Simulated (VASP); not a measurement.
# NaCl (Fm-3m) in VASP: relaxation of cell and atoms with LDA

Aim: the relaxation of cell and atoms of NaCl with LDA.

All numbers are computed with VASP 6.6.1; they aren't measurements. Logs are shortened: lines on timing, memory, paths and dates and some standing lists are left out, and cuts for length are marked.

### 1 The cell of the first run

It takes space group Fm-3m (No. 225, cubic). Conventional cell: a = 5.600 Å, b = 5.600 Å, c = 5.600 Å, α = 90.00°, β = 90.00°, γ = 90.00°. Na (site symmetry m-3m) has 6 Cl at 2.80 Å within 3.7 Å. Within 3.7 Å of Cl (site symmetry m-3m) lie 6 Na at 2.80 Å.

### 2 Relaxation of cell and atoms, LDA

INCAR

```
SYSTEM = NaCl
PREC     = Accurate       ! precision mode
ENCUT    = 500            ! plane-wave cutoff, eV
EDIFF    = 1E-7           ! SCF threshold, eV
ISMEAR   = 0              ! smearing method
SIGMA    = 0.02           ! smearing width, eV
LREAL    = .FALSE.        ! projectors in reciprocal space
LASPH    = .TRUE.         ! aspherical terms in the spheres
NELM     = 120            ! most SCF steps
ALGO     = Normal         ! electronic algorithm
ISIF     = 3              ! what is computed and relaxed
LWAVE    = .FALSE.        ! write WAVECAR
LCHARG   = .FALSE.        ! write CHGCAR
IBRION   = 2              ! ionic algorithm
NSW      = 100            ! ionic steps
EDIFFG   = -0.002         ! ionic threshold
GGA_COMPAT= .FALSE.      
NELMIN   = 4
```

KPOINTS

```
Automatic mesh
0
G
  8 8 8
  0 0 0
```

POSCAR

```
NaCl
1.0
    0.0000000000      2.8000000000      2.8000000000
    2.8000000000      0.0000000000      2.8000000000
    2.8000000000      2.8000000000      0.0000000000
Na Cl
1 1
Direct
    0.0000000000      0.0000000000      0.0000000000
    0.5000000000      0.5000000000      0.5000000000
```

Potentials or basis: VASP PAW LDA potentials, release 64 (Na_pv, Cl).

On the command line:

```
> cat potpaw_LDA.64/Na_pv/POTCAR potpaw_LDA.64/Cl/POTCAR > POTCAR
> mpirun -np 1 vasp_std > vasp.out
```

OUTCAR:

```text
SYSTEM = NaCl
   PREC = Accurate
   ENCUT = 500
   EDIFF = 1E-7
   ISMEAR = 0
   LREAL = .FALSE.
   LASPH = .TRUE.
   NELM = 120
   ISIF = 3
   IBRION = 2
   NSW = 100
   EDIFFG = -0.002
   NELMIN = 4

 ion  position               nearest neighbor table
   1  0.000  0.000  0.000-
   2  0.500  0.500  0.500-

  LATTYP: Found a face centered cubic cell.
 ALAT       =     5.6000000000

  Lattice vectors:

 A1 = (   0.0000000000,   2.8000000000,   2.8000000000)
 A2 = (   2.8000000000,   0.0000000000,   2.8000000000)
 A3 = (   2.8000000000,   2.8000000000,   0.0000000000)

Analysis of symmetry for initial positions (statically):
=====================================================================
 Subroutine PRICEL returns:
 Original cell was already a primitive cell.

 Routine SETGRP: Setting up the symmetry group for a
 face centered cubic supercell.

 Subroutine GETGRP returns: Found 48 space group operations
 (whereof 48 operations were pure point group operations)
 out of a pool of 48 trial point group operations.

The static configuration has the point symmetry O_h .

Analysis of symmetry for dynamics (positions and initial velocities):
=====================================================================
 Subroutine PRICEL returns:
 Original cell was already a primitive cell.

 Routine SETGRP: Setting up the symmetry group for a
 face centered cubic supercell.

 Subroutine GETGRP returns: Found 48 space group operations
 (whereof 48 operations were pure point group operations)
 out of a pool of 48 trial point group operations.

The dynamic configuration has the point symmetry O_h .

 Subroutine INISYM returns: Found 48 space group operations
 (whereof 48 operations are pure point group operations),
 and found     1 'primitive' translations

----------------------------------------------------------------------------------------

                                     Primitive cell

  volume of cell :      43.9040

  direct lattice vectors                    reciprocal lattice vectors
     0.000000000  2.800000000  2.800000000    -0.178571429  0.178571429  0.178571429
     2.800000000  0.000000000  2.800000000     0.178571429 -0.178571429  0.178571429
     2.800000000  2.800000000  0.000000000     0.178571429  0.178571429 -0.178571429

  length of vectors
     3.959797975  3.959797975  3.959797975     0.309294787  0.309294787  0.309294787

  position of ions in fractional coordinates (direct lattice)
     0.000000000  0.000000000  0.000000000
     0.500000000  0.500000000  0.500000000

  ion indices of the primitive-cell ions
   primitive index   ion index
                 1           1
                 2           2

----------------------------------------------------------------------------------------

 KPOINTS: Automatic mesh

Automatic generation of k-mesh.
 Grid dimensions read from file:
 generate k-points for:    8    8    8

 Generating k-lattice:

  Cartesian coordinates                     Fractional coordinates (reciprocal lattice)
    -0.022321429  0.022321429  0.022321429     0.125000000  0.000000000  0.000000000
     0.022321429 -0.022321429  0.022321429     0.000000000  0.125000000  0.000000000
     0.022321429  0.022321429 -0.022321429     0.000000000  0.000000000  0.125000000

  Length of vectors
     0.038661848  0.038661848  0.038661848

  Shift w.r.t. Gamma in fractional coordinates (k-lattice)
     0.000000000  0.000000000  0.000000000

 Subroutine IBZKPT returns following result:
 ===========================================

 Found     29 irreducible k-points:

 Following reciprocal coordinates:
            Coordinates               Weight
  0.000000  0.000000  0.000000      1.000000
  0.125000  0.000000  0.000000      8.000000
  0.250000  0.000000  0.000000      8.000000
  0.375000  0.000000  0.000000      8.000000
  0.500000  0.000000  0.000000      4.000000
  0.125000  0.125000  0.000000      6.000000
[... 16 lines left out ...]
  0.500000  0.250000  0.125000     48.000000
 -0.375000  0.250000  0.125000     24.000000
 [... further k-points ...]
   k-points           NKPTS =     29   k-points in BZ     NKDIM =     29   number of bands    NBANDS=     11
   number of dos      NEDOS =    301   number of ions     NIONS =      2
   total plane-waves  NPLWV =  27000
   dimension x,y,z NGX =    30 NGY =   30 NGZ =   30
   dimension x,y,z NGXF=    60 NGYF=   60 NGZF=   60
   ions per type =               1   1
   NGX,Y,Z   is equivalent  to a cutoff of  12.60, 12.60, 12.60 a.u.
   NGXF,Y,Z  is equivalent  to a cutoff of  25.19, 25.19, 25.19 a.u.
 SYSTEM =  NaCl
   PREC   = accura    normal or accurate (medium, high low for compatibility)
   ISTART =      0    job   : 0-new  1-cont  2-samecut
   ICHARG =      2    charge: 1-file 2-atom 10-const
   ISPIN  =      1    spin polarized calculation?
   LNONCOLLINEAR =      F non collinear calculations
   LSORBIT =      F    spin-orbit coupling
   LASPH  =      T    aspherical Exc in radial PAW
   ENCUT  =  500.0 eV  36.75 Ry    6.06 a.u.   7.22  7.22  7.22*2*pi/ulx,y,z
   NELM   =    120;   NELMIN=  4; NELMDL= -5     # of ELM steps
   EDIFF  = 0.1E-06   stopping-criterion for ELM
   LREAL  =      F    real-space projection
   EDIFFG = -.2E-02   stopping-criterion for IOM
   NSW    =    100    number of steps for IOM
   IBRION =      2    ionic relax: 0-MD 1-quasi-New 2-CG
   NFREE  =      1    steps in history (QN), initial steepest desc. (CG)
   ISIF   =      3    stress and relaxation
   ISYM   =      2    0-nonsym 1-usesym 2-fastsym
   POTIM  = 0.5000    time-step for ionic-motion
   TEBEG  =    0.0;   TEEND  =   0.0 temperature during run
   PSTRESS=    0.0 pullay stress
   NELECT =      14.0000    total number of electrons
   NUPDOWN=      -1.0000    fix difference up-down
   EMIN   =  10.00;   EMAX   =-10.00  energy-range for DOS
   EFERMI =   0.00;   METHOD = LEGACY
   ISMEAR =     0;   SIGMA  =   0.02  broadening in eV -4-tet -1-fermi 0-gaus
   EFERMI_NEDOS =   21; number of points for ismear=-14 and -15
   IALGO  =     38    algorithm
   IMIX   =      4    mixing-type and parameters
     AMIX     =   0.40;   BMIX     =  1.00
     AMIX_MAG =   1.60;   BMIX_MAG =  1.00
  volume/ion in A,a.u.               =      21.95       148.14
  Fermi-wavevector in a.u.,A,eV,Ry     =   1.118449  2.113562 17.019908  1.250928
  Thomas-Fermi vector in A             =   2.255080
   LORBIT       =      0    0 simple, 1 ext, 2 COOP (PROOUT), +10 PAW based schemes
   GGA     = CA    functional components
   LHFCALC =     F    Hartree Fock is set to
   AEXX    =    0.0000 exact exchange contribution
   IVDW    =     0    specifies the selected vdW correction
   LEPSILON=     F    determine dielectric tensor
   LRPA    =     F    only Hartree local field effects (RPA)
 conjugate gradient relaxation of ions
 non-spin polarized calculation
 Gauss-broadening in eV      SIGMA  =   0.02
  energy-cutoff  :      500.00
  volume of cell :       43.90
 maximum number of plane-waves:      1139
 NGX is ok and might be reduce to    30

--------------------------------------- Ionic step        1  -------------------------------------------

 number of electron      14.0000007 magnetization

 Free energy of the ion-electron system (eV)
  ---------------------------------------------------
  ext. energy  EPLUGINS =         0.00000000
  ---------------------------------------------------
  free energy    TOTEN  =        -7.36905817 eV

  energy without entropy =       -7.36905817  energy(sigma->0) =       -7.36905817

------------------------ aborting loop because EDIFF is reached ----------------------------------------

  FORCE on cell =-STRESS in cart. coord.  units (eV):
  Direction    XX          YY          ZZ          XY          YZ          ZX
  --------------------------------------------------------------------------------------
  -------------------------------------------------------------------------------------
  Total       -0.5558191     -0.5558191     -0.5558191      0.0000000      0.0000000     -0.0000000
  in kB      -20.2833621    -20.2833621    -20.2833621      0.0000000      0.0000000     -0.0000000
  external PRESSURE =     -20.2833621 kB  Pullay stress =       0.0000000 kB
[... 93 lines left out ...]
  energy  without entropy=       -7.3901909651  energy(sigma->0) =       -7.39019097

--------------------------------------- Ionic step        4  -------------------------------------------

 number of electron      13.9999993 magnetization

 Free energy of the ion-electron system (eV)
  ---------------------------------------------------
  ext. energy  EPLUGINS =         0.00000000
  ---------------------------------------------------
  free energy    TOTEN  =        -7.39021153 eV

  energy without entropy =       -7.39021153  energy(sigma->0) =       -7.39021153

 E-fermi :  -0.1911     XC(G=0):  -9.1384

 val. band max:       -0.3570604278   @ k =   0.0000   0.0000   0.0000
 cond. band min:       4.7244399042   @ k =   0.0000   0.0000   0.0000
 fundamental gap:      5.0815003320
 Fermi energy:        -0.1911185963

 k-point     1 :       0.0000    0.0000    0.0000
  band No.  band energies     occupation
      1     -20.9840      2.00000
      2     -20.9840      2.00000
      3     -20.9840      2.00000
      4     -13.1811      2.00000
      5      -0.3571      2.00000
      6      -0.3571      2.00000
      7      -0.3571      2.00000
      8       4.7244      0.00000
      9      10.5726      0.00000
     10      10.5726      0.00000
     11      10.5726      0.00000
[... 309 lines left out ...]
 k-point    24 :      -0.3750    0.2500    0.1250
  band No.  band energies     occupation
      1     -21.0228      2.00000
      2     -20.9970      2.00000
      3     -20.9909      2.00000
      4     -12.6701      2.00000
      5      -2.3673      2.00000
      6      -1.3022      2.00000
      7      -0.8702      2.00000
      8       7.8551      0.00000
      9       9.2182      0.00000
     10       9.9985      0.00000
     11      11.4165      0.00000

 [... further k-points ...]

------------------------ aborting loop because EDIFF is reached ----------------------------------------

  FORCE on cell =-STRESS in cart. coord.  units (eV):
  Direction    XX          YY          ZZ          XY          YZ          ZX
  --------------------------------------------------------------------------------------
  -------------------------------------------------------------------------------------
  Total        0.0010733      0.0010733      0.0010733     -0.0000000     -0.0000000     -0.0000000
  in kB        0.0421615      0.0421615      0.0421615     -0.0000000     -0.0000000     -0.0000000
  external PRESSURE =       0.0421615 kB  Pullay stress =       0.0000000 kB
[... 17 lines left out ...]
  FREE ENERGIE OF THE ION-ELECTRON SYSTEM (eV)
  ---------------------------------------------------
  free  energy   TOTEN  =        -7.3902115256 eV

  energy  without entropy=       -7.3902115256  energy(sigma->0) =       -7.39021153

 reached required accuracy - stopping structural energy minimisation
```

Run time: 38 s. Hardware: 1 thread of Intel Xeon (Emerald Rapids), shared host; peak memory 0.14 GiB.

Results:

- Free energy: -7.3902 eV
- Relaxed volume: 20.39 Å³/atom
- Relaxed cell: a = 3.864 Å, b = 3.864 Å, c = 3.864 Å, α = 60.00°, β = 60.00°, γ = 60.00°
- Space group after relaxing (to 0.1 Å): Fm-3m (No. 225)
- Energy gained by relaxing: 10.6 meV/atom
- Ionic steps: 4
- Pressure after relaxing: 0.0 GPa
- Band gap on the k mesh: 5.08 eV

The path:
```tsv
step	energy change (eV)	largest force (eV/Å)	pressure (GPa)	volume (Å³)
1	0.0000	0.0000	-2.03	43.90
2	-0.0167	0.0000	-1.00	42.16
3	-0.0211	0.0000	-0.07	40.88
4	-0.0212	0.0000	0.00	40.79
```

Final structure:
```
Na Cl
1.0
     0.00000    2.73207    2.73207
     2.73207    0.00000    2.73207
     2.73207    2.73207    0.00000
Na Cl
1 1
Direct
  0.00000 0.00000 0.00000
  0.50000 0.50000 0.50000
```

Levels at points of the mesh, in eV from the valence-band top:
```tsv
k point	band 3	band 4	band 5	band 6	band 7	band 8	band 9	band 10	band 11
(0.00, 0.00, 0.00)	-20.63	-12.82	0.00	0.00	0.00	5.08	10.93	10.93	10.93
(0.50, 0.00, 0.00)	-20.63	-12.35	-2.34	-0.33	-0.33	7.05	10.90	10.90	11.05
(0.50, 0.50, 0.00)	-20.64	-12.30	-2.01	-0.72	-0.72	7.44	7.64	11.63	15.19
```
